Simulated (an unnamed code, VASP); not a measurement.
# One calculation of ZnS, two programs

Contents of POSCAR:

```
ZnS
1.0
    3.8109987816      0.0000000000      0.0000000000
   -1.9054993908      3.3004217586      0.0000000000
    0.0000000000      0.0000000000      6.2340000000
Zn S
2 2
Direct
    0.3333333333      0.6666666667      0.0000000000
    0.6666666667      0.3333333333      0.5000000000
    0.3549397263      0.6774698632      0.3812728972
    0.6882730597      0.3441365298      0.8812728972
```

File INCAR.step1:

```
SYSTEM = ZnS
ALGO = Normal
EDIFF = 1E-4
ENCUT = 520
GGA = PE
ISMEAR = 0
LASPH = .True.
LCHARG = .False.
LREAL = .False.
LWAVE = .True.
NBANDS = 26
NELM = 80
PREC = Accurate
SIGMA = 0.05
```

The input INCAR.step2:

```
SYSTEM = ZnS
ALGO = Normal
EDIFF = 1E-7
ENCUT = 520
ISIF = 2
ISMEAR = 0
ISTART = 1
LASPH = .True.
LCHARG = .False.
LMIXTAU = .True.
LREAL = .False.
LWAVE = .False.
METAGGA = R2SCAN
NBANDS = 26
NELM = 80
PREC = Accurate
SIGMA = 0.05
```

Contents of KPOINTS:

```
k-points
0
Gamma
  6 6 4
  0 0 0
```

Input for the unnamed code:

```yaml
crystal:
  lattice:
    - [3.8109987816, 0.0, 0.0]
    - [-1.9054993908, 3.3004217586, 0.0]
    - [0.0, 0.0, 6.234]
  atoms:
    - { symbol: Zn, position: [0.3333333333, 0.6666666667, 0.0] }
    - { symbol: Zn, position: [0.6666666667, 0.3333333333, 0.5] }
    - { symbol: S, position: [0.3549397263, 0.6774698632, 0.3812728972] }
    - { symbol: S, position: [0.6882730597, 0.3441365298, 0.8812728972] }
basis:
  ecutwfc: 500
kpoints:
  mp_grid: { grid: [6, 6, 4] }
hamiltonian:
  xc: r2scan
scf:
  occupations: { method: gaussian, width: 0.05 }
output:
  forces: true
  stress: true
  eigenvalues: true
```

Change from the starting cell: all S atoms moved -0.075 Å, as atom 3 towards its neighbour atom 2 (Zn) at 2.314 Å.

Alike in both runs: task single point; functional r2SCAN; k mesh 6 × 6 × 4; occupations gaussian, width 0.05 eV; no spin polarisation.

|  | VASP | unnamed code |
| --- | --- | --- |
| version | VASP 6.6.1 | unnamed code |
| potentials or method | VASP PAW PBE potentials, release 64 (Zn, S) | scalar-relativistic, plane waves, PAW |
| plane-wave cutoff (eV) | 520 | 500 |
| valence electrons in the cell | 36 | 36 |

The unnamed code gave:

| Property | Result |
| --- | --- |
| gap on the k mesh at the Fermi level (eV) | 2.79 |
| least direct gap on the mesh (eV) | 2.79 |
| pressure (GPa) | 0.2 |
| traceless stress, the component that is largest in VASP (GPa) | -0.94 |
| rms of the force components (eV/Å) | 0.307 |

Problem. What did VASP give for the same quantities?

Solution. gap on the k mesh at the Fermi level (eV): 2.80; least direct gap on the mesh (eV): 2.80; pressure (GPa): 0.3; traceless stress, the component that is largest in VASP (GPa): -0.96; rms of the force components (eV/Å): 0.308.

VASP's potentials were made for PBE, not for r2SCAN. Atom by atom the forces differ by 0.001 eV/Å (rms over components).

Time and hardware:

- unnamed code: 31 s of wall time on 1 thread of an Intel Xeon at 2.5 GHz (Skylake/Cascade Lake), started by `dft run input.yaml --threads 1 --pin off --max-ram 2560MiB --backend cpu --events-out ev --progress --plain --runs-dir out`.

Each run was timed once on a host shared with other jobs, which can slow it. A time includes anything else that the run computed. The unnamed code was a development build.
